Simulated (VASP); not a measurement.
CdTe, 2 atoms in the cell. The structure is orthorhombic, space group Imm2 (No. 44). Conventional cell: a = 4.533 Å, b = 4.533 Å, c = 6.410 Å, α = 90.00°, β = 90.00°, γ = 90.00°. Within 3.6 Å of Cd (site symmetry mm2) lie 4 Te at 2.72 to 2.83 Å. Te (site symmetry mm2) has 4 Cd at 2.72 to 2.83 Å within 3.6 Å. 

```yaml
Program: VASP 6.6.1
Task: single point
Functional: revPBE
Potentials_or_basis: VASP PAW PBE potentials, release 64 (Cd, Te)
Cutoff: 520 eV
k_mesh: 5 × 5 × 5
Occupations: gaussian, width 0.01 eV
Spin: no spin polarisation
Dipole_correction: no
Further_INCAR_settings: ALGO = Normal; EDIFF = 1e-07; NBANDS = 16
```

Potentials or basis: VASP PAW PBE potentials, release 64 (Cd, Te).

Run with:

```console
$ cat potpaw_PBE.64/Cd/POTCAR potpaw_PBE.64/Te/POTCAR > POTCAR
$ mpirun -np 1 vasp_std > vasp.out
```

Hardware: 1 thread of AMD EPYC 7R13, with other jobs on the host.

How long does it take, and how much memory?

Run time: 74 s on 1 thread of AMD EPYC 7R13, on a shared host, peak memory 0.18 GiB. Counts: scf iterations 17, k points 27.
